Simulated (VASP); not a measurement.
# SmTa3Cl2 (C2/m) in VASP: notebook

The runs below take SmTa3Cl2 through relaxation of cell and atoms, with PBE.

Program: VASP 6.6.1. These are calculated values, not measurements. Logs are shortened: lines on timing, memory, paths and dates and some standing lists are left out, and cuts for length are marked.

### Step 1. The cell of the first run

Symmetry: C2/m, No. 12, monoclinic system. Conventional cell: a = 5.473 Å, b = 7.505 Å, c = 6.495 Å, α = 90.00°, β = 101.64°, γ = 90.00°. Within 3.4 Å of Sm (site symmetry 2/m) lie 4 Ta at 2.60 to 3.25 Å. Within 3.7 Å of Ta (site symmetry m) lie 2 Sm at 2.60 to 3.61 Å and 4 Cl at 2.86 to 2.94 Å and 4 Ta at 3.11 to 3.47 Å. Ta (site symmetry 2/m) has 4 Cl at 2.32 Å and 4 Ta at 3.17 to 3.31 Å and 2 Sm at 3.25 Å within 3.4 Å. Within 3.1 Å of Cl (site symmetry -1) lie 6 Ta at 2.32 to 2.94 Å and 2 Cl at 2.74 Å.

The cell was generated, and may not be a known phase.

### Step 2. Relaxation of cell and atoms, PBE

INCAR

```
  ALGO = Normal
  EDIFF = 1E-7
  EDIFFG = -0.08
  ENCUT = 500
  GGA = PE
  GGA_COMPAT = False
  IBRION = 2
  ISIF = 3
  ISMEAR = 0
  LASPH = True
  LCHARG = False
  LMAXMIX = 6
  LREAL = False
  LWAVE = False
  NELM = 200
  NELMIN = 4
  NSW = 36
  PREC = Accurate
  SIGMA = 0.2
```

KPOINTS

```
k-points
0
Gamma
  4 4 3
```

POSCAR

```
SmTa3Cl2
1.0
    2.7366406000     -3.7526127200      0.0000000000
    2.7366406000      3.7526127200      0.0000000000
   -1.3102653700      0.0000000000      6.3618240000
Sm Ta Cl
1 3 2
Direct
    0.0000000000      0.0000000000      0.5000000000
    0.4493930100      0.4493930100      0.7274879200
    0.5506069900      0.5506069900      0.2725120800
    0.0000000000      0.0000000000      0.0000000000
    0.0000000000      0.5000000000      0.0000000000
    0.5000000000      0.0000000000      0.0000000000
```

Potentials or basis: VASP PAW PBE potentials, release 64 (Sm_3, Ta_pv, Cl), 4f in core.

Launch:

```sh
> cat potpaw_PBE.64/Sm_3/POTCAR potpaw_PBE.64/Ta_pv/POTCAR potpaw_PBE.64/Cl/POTCAR > POTCAR
> mpirun -np 1 vasp_std > vasp.out
```

OUTCAR:

```text
EDIFF = 1E-7
   EDIFFG = -0.08
   ENCUT = 500
   GGA = PE
   IBRION = 2
   ISIF = 3
   ISMEAR = 0
   LASPH = True
   LREAL = False
   NELM = 200
   NELMIN = 4
   NSW = 36
   PREC = Accurate

 ion  position               nearest neighbor table
   1  0.000  0.000  0.500-   2 2.60   3 2.60   4 3.25   4 3.25   3 3.61   2 3.61
   2  0.449  0.449  0.727-   1 2.60   6 2.86   5 2.86   5 2.94   6 2.94   3 3.11   4 3.17   4 3.31
                             3 3.47   1 3.61
   3  0.551  0.551  0.273-   1 2.60   6 2.86   5 2.86   5 2.94   6 2.94   2 3.11   4 3.17   4 3.31
                             2 3.47   1 3.61
   4  0.000  0.000  0.000-   5 2.32   6 2.32   5 2.32   6 2.32   3 3.17   2 3.17   1 3.25   1 3.25
                             2 3.31   3 3.31
   5  0.000  0.500  0.000-   4 2.32   4 2.32   3 2.86   2 2.86   3 2.94   2 2.94
   6  0.500  0.000  0.000-   4 2.32   4 2.32   2 2.86   3 2.86   3 2.94   2 2.94

  LATTYP: Found a base centered monoclinic cell.
 ALAT       =     5.4732812000
 B/A-ratio  =     1.3712479161
 C/A-ratio  =     1.1867382550
 COS(beta)  =    -0.2017235299

  Lattice vectors:

 A1 = (   2.7366406000,  -3.7526127200,   0.0000000000)
 A2 = (   2.7366406000,   3.7526127200,   0.0000000000)
 A3 = (  -1.3102653700,   0.0000000000,   6.3618240000)

Analysis of symmetry for initial positions (statically):
=====================================================================
 Subroutine PRICEL returns:
 Original cell was already a primitive cell.

 Routine SETGRP: Setting up the symmetry group for a
 base centered monoclinic supercell.

 Subroutine GETGRP returns: Found  4 space group operations
 (whereof  4 operations were pure point group operations)
 out of a pool of  4 trial point group operations.

The static configuration has the point symmetry C_2h.

Analysis of symmetry for dynamics (positions and initial velocities):
=====================================================================
 Subroutine PRICEL returns:
 Original cell was already a primitive cell.

 Routine SETGRP: Setting up the symmetry group for a
 base centered monoclinic supercell.

 Subroutine GETGRP returns: Found  4 space group operations
 (whereof  4 operations were pure point group operations)
 out of a pool of  4 trial point group operations.

The dynamic configuration has the point symmetry C_2h.

 Subroutine INISYM returns: Found  4 space group operations
 (whereof  4 operations are pure point group operations),
 and found     1 'primitive' translations

----------------------------------------------------------------------------------------

                                     Primitive cell

  volume of cell :     130.6662

  direct lattice vectors                    reciprocal lattice vectors
     2.736640600 -3.752612720  0.000000000     0.182705760 -0.133240501  0.037629622
     2.736640600  3.752612720  0.000000000     0.182705760  0.133240501  0.037629622
    -1.310265370  0.000000000  6.361824000     0.000000000  0.000000000  0.157187624

  length of vectors
     4.644491791  4.644491791  6.495352180     0.229238771  0.229238771  0.157187624

  position of ions in fractional coordinates (direct lattice)
     0.000000000  0.000000000  0.500000000
     0.449393010  0.449393010  0.727487920
     0.550606990  0.550606990  0.272512080
     0.000000000  0.000000000  0.000000000
     0.000000000  0.500000000  0.000000000
     0.500000000  0.000000000  0.000000000

  ion indices of the primitive-cell ions
   primitive index   ion index
                 1           1
                 2           2
                 3           3
                 4           4
                 5           5
                 6           6

----------------------------------------------------------------------------------------

 KPOINTS: k-points

Automatic generation of k-mesh.
 Grid dimensions read from file:
 generate k-points for:    4    4    3

 Generating k-lattice:

  Cartesian coordinates                     Fractional coordinates (reciprocal lattice)
     0.045676440 -0.033310125  0.009407405     0.250000000  0.000000000  0.000000000
     0.045676440  0.033310125  0.009407405     0.000000000  0.250000000  0.000000000
     0.000000000  0.000000000  0.052395875     0.000000000  0.000000000  0.333333333

  Length of vectors
     0.057309693  0.057309693  0.052395875

  Shift w.r.t. Gamma in fractional coordinates (k-lattice)
     0.000000000  0.000000000  0.000000000

 Subroutine IBZKPT returns following result:
 ===========================================

 Found     17 irreducible k-points:

 Following reciprocal coordinates:
            Coordinates               Weight
  0.000000  0.000000  0.000000      1.000000
  0.250000  0.000000 -0.000000      4.000000
  0.500000  0.000000 -0.000000      2.000000
  0.250000  0.250000 -0.000000      2.000000
  0.500000  0.250000 -0.000000      4.000000
 -0.250000  0.250000  0.000000      2.000000
[... 9 lines left out ...]
[... 31 lines left out ...]
   NELECT =      58.0000    total number of electrons
   NUPDOWN=      -1.0000    fix difference up-down
   EMIN   =  10.00;   EMAX   =-10.00  energy-range for DOS
   EFERMI =   0.00;   METHOD = LEGACY
   ISMEAR =     0;   SIGMA  =   0.20  broadening in eV -4-tet -1-fermi 0-gaus
   EFERMI_NEDOS =   21; number of points for ismear=-14 and -15
   IALGO  =     38    algorithm
   IMIX   =      4    mixing-type and parameters
     AMIX     =   0.40;   BMIX     =  1.00
     AMIX_MAG =   1.60;   BMIX_MAG =  1.00
  volume/ion in A,a.u.               =      21.78       146.96
  Fermi-wavevector in a.u.,A,eV,Ry     =   1.248810  2.359909 21.218652  1.559527
  Thomas-Fermi vector in A             =   2.382880
   LORBIT       =      0    0 simple, 1 ext, 2 COOP (PROOUT), +10 PAW based schemes
   GGA     = PE    functional components
   LHFCALC =     F    Hartree Fock is set to
   AEXX    =    0.0000 exact exchange contribution
   IVDW    =     0    specifies the selected vdW correction
   LEPSILON=     F    determine dielectric tensor
   LRPA    =     F    only Hartree local field effects (RPA)
 conjugate gradient relaxation of ions
 non-spin polarized calculation
 Gauss-broadening in eV      SIGMA  =   0.20
  energy-cutoff  :      500.00
  volume of cell :      130.67
 maximum number of plane-waves:      3333
 NGX is ok and might be reduce to    36

--------------------------------------- Ionic step        1  -------------------------------------------

 number of electron      57.9999994 magnetization

 Free energy of the ion-electron system (eV)
  ---------------------------------------------------
  ext. energy  EPLUGINS =         0.00000000
  ---------------------------------------------------
  free energy    TOTEN  =       -36.48658955 eV

  energy without entropy =      -36.33861559  energy(sigma->0) =      -36.41260257

------------------------ aborting loop because EDIFF is reached ----------------------------------------

  FORCE on cell =-STRESS in cart. coord.  units (eV):
  Direction    XX          YY          ZZ          XY          YZ          ZX
  --------------------------------------------------------------------------------------
  -------------------------------------------------------------------------------------
  Total        7.7231982      5.9409550     -2.4684396      0.0000000      0.0000000      6.2300916
  in kB       94.6988277     72.8456602    -30.2670387      0.0000000      0.0000000     76.3909400
  external PRESSURE =      45.7591497 kB  Pullay stress =       0.0000000 kB
[... 65 lines left out ...]
  energy  without entropy=      -37.4596925212  energy(sigma->0) =      -37.54531272

--------------------------------------- Ionic step        3  -------------------------------------------

 number of electron      58.0000005 magnetization

 E-fermi :   4.4477     XC(G=0): -10.3368

 val. band max:        4.4339861585   @ k =   0.5000   0.2500   0.3333
 cond. band min:       4.4648846651   @ k =  -0.2500   0.0000   0.3333
 fundamental gap:      0.0308985066
 Fermi energy:         4.4476686487

 k-point     1 :       0.0000    0.0000    0.0000
  band No.  band energies     occupation
      1     -36.1699      2.00000
      2     -31.0500      2.00000
      3     -30.8275      2.00000
      4     -30.8106      2.00000
      5     -30.7823      2.00000
      6     -30.5938      2.00000
[... 651 lines left out ...]
  FREE ENERGIE OF THE ION-ELECTRON SYSTEM (eV)
  ---------------------------------------------------
  free  energy   TOTEN  =       -37.7751518673 eV

  energy  without entropy=      -37.5926412535  energy(sigma->0) =      -37.68389656

[... ionic steps 4 to 27 ...]

--------------------------------------- Ionic step       28  -------------------------------------------

 number of electron      57.9999992 magnetization

------------------------ aborting loop because EDIFF is reached ----------------------------------------

  FORCE on cell =-STRESS in cart. coord.  units (eV):
  Direction    XX          YY          ZZ          XY          YZ          ZX
  --------------------------------------------------------------------------------------
  -------------------------------------------------------------------------------------
  Total        0.1893281     -0.5441608     -0.1898688      0.0000000      0.0000000      0.0606559
  in kB        2.2926452     -6.5894472     -2.2991926      0.0000000      0.0000000      0.7345045
  external PRESSURE =      -2.1986649 kB  Pullay stress =       0.0000000 kB
[... 65 lines left out ...]
  energy  without entropy=      -38.8997544453  energy(sigma->0) =      -38.93531300

--------------------------------------- Ionic step       30  -------------------------------------------

 number of electron      57.9999994 magnetization

 Free energy of the ion-electron system (eV)
  ---------------------------------------------------
  ext. energy  EPLUGINS =         0.00000000
  ---------------------------------------------------
  free energy    TOTEN  =       -38.97287984 eV

  energy without entropy =      -38.90267722  energy(sigma->0) =      -38.93777853

 E-fermi :   5.3326     XC(G=0): -10.8375

 val. band max:        5.2787066917   @ k =   0.5000   0.5000  -0.0000
 cond. band min:       5.3524971077   @ k =   0.5000   0.0000   0.3333
 fundamental gap:      0.0737904161
 Fermi energy:         5.3326242888

 k-point     1 :       0.0000    0.0000    0.0000
  band No.  band energies     occupation
      1     -35.1663      2.00000
      2     -30.1000      2.00000
      3     -30.0971      2.00000
      4     -29.7902      2.00000
      5     -29.5285      2.00000
      6     -29.5110      2.00000
[... 651 lines left out ...]
  FREE ENERGIE OF THE ION-ELECTRON SYSTEM (eV)
  ---------------------------------------------------
  free  energy   TOTEN  =       -38.9728798420 eV

  energy  without entropy=      -38.9026772192  energy(sigma->0) =      -38.93777853

 reached required accuracy - stopping structural energy minimisation
```

It took 16 min on 1 thread of Intel Xeon Platinum 8488C (Sapphire Rapids), shared host; peak memory 0.3 GiB.

Results:

```
Free energy                           : -38.9729 eV
Relaxed volume                        : 21.97 Å³/atom
Relaxed cell                          : a = 4.727 Å, b = 4.727 Å, c = 5.901 Å, α = 90.47°, β = 90.47°, γ = 91.19°
Space group after relaxing (to 0.1 Å) : Cmmm (No. 65)
Energy gained by relaxing             : 414.4 meV/atom
Ionic steps                           : 30
Pressure after relaxing               : 0.0 GPa
Largest force after relaxing          : 0.059 eV/Å
Band gap on the k mesh                : zero (bands 29 and 30 overlap by 1.01 eV)
```

Forces on the atoms (eV/Å):
```
Sm   0.000  0.000  0.000
Ta  -0.004  0.000 -0.059
Ta   0.004  0.000  0.059
Ta   0.000  0.000  0.000
Cl   0.000  0.000  0.000
Cl   0.000  0.000  0.000
```

The path:
```
step  energy change (eV)  largest force (eV/Å)  pressure (GPa)  volume (Å³)
   1              0.0000                2.3407            4.58       130.67
   2             -1.1443                1.5628           -4.92       142.18
   3             -1.2886                1.4929           -6.73       146.05
   4             -2.1330                0.4001            0.55       133.18
   5             -2.1330                0.4001            0.55       133.18
   6             -2.1595                0.0987            0.07       133.65
   7             -2.1629                0.1449           -0.16       133.89
   8             -2.1741                0.1597           -0.08       133.53
   9             -2.2051                0.2095            0.30       132.39
  10             -2.2452                0.3052            1.80       129.79
  11             -2.2435                0.3215            2.63       128.79
  12             -2.2461                0.3137            2.15       129.35
  13             -2.2476                0.3154            2.17       129.33
  14             -2.2522                0.3197            2.21       129.30
  15             -2.2608                0.3254            2.31       129.22
  16             -2.2750                0.3263            2.57       129.04
  17             -2.2813                0.2770            3.41       128.59
  18             -2.3042                0.2598            3.10       129.07
  19             -2.3578                0.1994            2.30       130.50
  20             -2.4046                0.0483            1.09       133.27
  21             -2.4053                0.0336            0.91       133.80
  22             -2.4188                0.0524            0.65       133.98
  23             -2.4477                0.1417           -0.06       134.50
  24             -2.4524                0.3310           -1.06       135.42
  25             -2.4592                0.2476           -0.66       135.02
  26             -2.4666                0.2633           -0.44       134.34
  27             -2.4782                0.2986            0.31       132.31
  28             -2.4843                0.0477           -0.22       132.31
  29             -2.4843                0.0706           -0.26       132.31
  30             -2.4863                0.0592            0.00       131.83
```

Final structure:
```xyz
6
Lattice="3.2882 -3.3771 0.3601 3.2882 3.3771 0.3601 -0.7111 0.0000 5.8581" Properties=species:S:1:pos:R:3 pbc="T T T"
Sm   -0.3556    0.0000    2.9291
Ta    2.7919    0.0000    4.5031
Ta    3.0733    0.0000    2.0752
Ta    0.0000    0.0000    0.0000
Cl    1.6441    1.6885    0.1801
Cl    1.6441   -1.6885    0.1801
```

Caveat: the k points lie up to 0.35 Å⁻¹ apart in the final cell, too coarse for converged energies and pressures of a metal; spin-orbit coupling is left out, which moves the levels of the heavy elements; the 4f electrons are frozen in the core, so they carry no moment and show no levels; the run has no spin polarisation; the relaxation stopped at a loose force limit of 0.08 eV/Å, so its end isn't a converged minimum. With open d or f shells a metallic result of PBE can be an artefact of self-interaction; +U or a hybrid may open a gap.

### Step 3. Relaxation of cell and atoms, PBE

This run uses another cell than the first one, of 21.27 Å³/atom.

INCAR

```
ALGO     = Normal         # electronic algorithm
EDIFF    = 1E-7           # SCF threshold, eV
EDIFFG   = -0.04          # ionic threshold
ENCUT    = 500            # plane-wave cutoff, eV
GGA      = PE             # functional
GGA_COMPAT= F            
IBRION   = 2              # ionic algorithm
ISIF     = 3              # what is computed and relaxed
ISMEAR   = 0              # smearing method
LASPH    = T              # aspherical terms in the spheres
LCHARG   = F              # write CHGCAR
LMAXMIX  = 6              # l up to which the mixer works
LREAL    = F              # projectors in reciprocal space
LWAVE    = F              # write WAVECAR
NELM     = 200            # most SCF steps
NELMIN   = 4            
NSW      = 90             # ionic steps
PREC     = Accurate       # precision mode
SIGMA    = 0.1            # smearing width, eV
```

KPOINTS

```
k-points
0
Gamma
  6 6 2
```

POSCAR

```
SmTa3Cl2
1.0
    4.5627992734     -1.6191014805      0.0000000000
    4.5627992734      1.6191014805      0.0000000000
   -0.0196289224      0.0000000000      8.6390476415
Sm Ta Cl
1 3 2
Direct
    0.0000000000      0.0000000000      0.0000000000
    0.7206459349      0.7206459349      0.6348682132
    0.2793540651      0.2793540651      0.3651317868
    0.0000000000      0.0000000000      0.5000000000
    0.7173966850      0.7173966850      0.1432701294
    0.2826033150      0.2826033150      0.8567298706
```

Potentials or basis: VASP PAW PBE potentials, release 64 (Sm_3, Ta_pv, Cl), 4f in core.

Launch:

```sh
> cat potpaw_PBE.64/Sm_3/POTCAR potpaw_PBE.64/Ta_pv/POTCAR potpaw_PBE.64/Cl/POTCAR > POTCAR
> mpirun -np 1 vasp_std > vasp.out
```

It took 8.6 min on 1 thread of Intel Xeon 6975P-C (Granite Rapids), shared host; peak memory 0.33 GiB.

The run converged. Its results:

```yaml
Free_energy: -44.8336 eV
Relaxed_volume: 21.37 Å³/atom
Relaxed_cell: a = 4.839 Å, b = 4.839 Å, c = 8.711 Å, α = 87.68°, β = 87.68°, γ = 39.00°
Space_group_after_relaxing_to_0.1_Å: C2/m (No. 12)
Energy_gained_by_relaxing: 7.4 meV/atom
Ionic_steps: 9
Pressure_after_relaxing: -0.1 GPa
Largest_force_after_relaxing: 0.029 eV/Å
Band_gap_on_the_k_mesh: zero (bands 29 and 30 overlap by 0.32 eV)
```

Forces in eV/Å, atoms in the order of the input:
```
Sm   0.000  0.000  0.000
Ta   0.003  0.000 -0.022
Ta  -0.003  0.000  0.022
Ta   0.000  0.000  0.000
Cl   0.001  0.000 -0.029
Cl  -0.001  0.000  0.029
```

Stress tensor (GPa, compression positive):
```
 0.14  0.00  0.08
 0.00 -0.14  0.00
 0.08  0.00 -0.15
```

The path:
| step | energy change (eV) | largest force (eV/Å) | pressure (GPa) | volume (Å³) |
| --- | --- | --- | --- | --- |
| 1 | 0.0000 | 0.2551 | 1.23 | 127.64 |
| 2 | -0.0180 | 0.1582 | -1.65 | 130.67 |
| 3 | -0.0207 | 0.1289 | -0.91 | 129.85 |
| 4 | -0.0362 | 0.1413 | -0.27 | 128.90 |
| 5 | -0.0377 | 0.1564 | 0.00 | 128.52 |
| 6 | -0.0409 | 0.1006 | 0.02 | 128.34 |
| 7 | -0.0417 | 0.1031 | 0.04 | 128.20 |
| 8 | -0.0436 | 0.0634 | 0.00 | 128.22 |
| 9 | -0.0444 | 0.0289 | -0.05 | 128.25 |

Final structure:
```cif
data_structure
_symmetry_space_group_name_H-M 'P 1'
_symmetry_Int_Tables_number 1
_cell_length_a 4.8394
_cell_length_b 4.8394
_cell_length_c 8.7107
_cell_angle_alpha 87.676
_cell_angle_beta 87.676
_cell_angle_gamma 38.995
_cell_volume 128.25
loop_
_atom_site_label
_atom_site_type_symbol
_atom_site_fract_x
_atom_site_fract_y
_atom_site_fract_z
_atom_site_occupancy
Sm1 Sm 0.00000 0.00000 0.00000 1
Ta1 Ta 0.71499 0.71499 0.63674 1
Ta2 Ta 0.28501 0.28501 0.36326 1
Ta3 Ta 0.00000 0.00000 0.50000 1
Cl1 Cl 0.71803 0.71803 0.14566 1
Cl2 Cl 0.28197 0.28197 0.85434 1
```

Levels at points of the mesh, in eV from the Fermi level:
```
           k point  band 27  band 28  band 29  band 30  band 31  band 32
(0.00, 0.00, 0.00)    -1.01    -0.78    -0.43     0.12     0.51     0.58
(0.50, 0.00, 0.00)    -0.94    -0.66    -0.06     0.02     1.10     1.54
(0.50, 0.50, 0.00)    -0.99    -0.42    -0.19     0.42     0.51     0.51
(0.00, 0.00, 0.50)    -1.13    -0.82    -0.24    -0.15     0.54     0.79
(0.50, 0.00, 0.50)    -0.97    -0.30    -0.18    -0.15     0.69     1.72
(0.50, 0.50, 0.50)    -0.97    -0.57    -0.45     0.30     0.47     0.56
```

Caveat: the k points lie up to 0.36 Å⁻¹ apart in the final cell; spin-orbit coupling is left out, which moves the levels of the heavy elements; the 4f electrons are frozen in the core, so they carry no moment and show no levels; the run has no spin polarisation. With open d or f shells a metallic result of PBE can be an artefact of self-interaction; +U or a hybrid may open a gap.

The gap in the log of VASP goes by the Fermi energy; the results here count the filled bands.